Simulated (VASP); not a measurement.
The system is Zn2PtO3.

```
Zn Pt O
1.0
     3.45477    0.00000    0.00000
    -1.72738    2.99192    0.00000
     0.00000    0.00000    6.91939
Zn Pt O
2 1 3
Cartesian
  1.7274 0.9973 1.6444
  1.7274 0.9973 5.2750
  0.0000 0.0000 0.0000
  0.0000 0.0000 3.4597
  0.0000 1.9946 0.0000
  0.0000 1.9946 3.4597
```

The cell was generated, and may not be a known phase.

| Quantity | Value |
| --- | --- |
| Program | VASP 6.6.1 |
| Task | relaxation of cell and atoms |
| Functional | PBE |
| Potentials or basis | VASP PAW PBE potentials, release 64 (Zn, Pt, O) |
| Cutoff | 600 eV |
| k mesh | 4 × 4 × 2 |
| Occupations | gaussian, width 0.15 eV |
| Spin | no spin polarisation |

At the start: pressure 17.7 GPa; volume 11.92 Å³/atom.

**Question.** Where does the relaxation end?

**Answer.** Over 13 steps the energy falls by 329.1 meV/atom and the volume is 11.99 Å³/atom (+0.6 %); space group P-6m2 (No. 187, to 0.1 Å) before and after.

The path:
```tsv
step	energy change (eV)	largest force (eV/Å)	pressure (GPa)	volume (Å³)
1	0.0000	2.3339	17.75	71.52
2	-0.8474	0.8480	-13.61	85.63
3	-1.0352	1.2129	-6.79	80.74
4	-1.4677	1.2123	-5.24	76.71
5	-1.7848	0.7301	-0.60	70.68
6	-1.7855	0.5971	0.39	69.83
7	-1.8606	0.3582	1.52	69.51
8	-1.9107	0.1809	4.13	68.97
9	-1.9591	0.2165	1.41	70.80
10	-1.9685	0.2346	-0.65	72.43
11	-1.9690	0.2333	-0.38	72.19
12	-1.9745	0.1104	0.22	72.02
13	-1.9748	0.0783	0.40	71.97
```

Final structure:
```
Zn Pt O
1.0
     3.63225    0.00000    0.00000
    -1.81613    3.14562    0.00000
     0.00000    0.00000    6.29886
Zn Pt O
2 1 3
Direct
  0.66667 0.33333 0.30417
  0.66667 0.33333 0.69583
  0.00000 0.00000 0.00000
  0.00000 0.00000 0.50000
  0.33333 0.66667 0.00000
  0.33333 0.66667 0.50000
```

Caveat: the k points lie up to 0.50 Å⁻¹ apart in the final cell; the relaxation stopped at a loose force limit of 0.08 eV/Å, so its end isn't a converged minimum.

Cost: the PBE cell relaxation behind this (6 atoms in its input) took 5.3 min of wall time on one MPI rank of Intel Xeon (Emerald Rapids). Command: `mpirun -np 1 vasp_std > vasp.out`. The host was shared with other jobs.
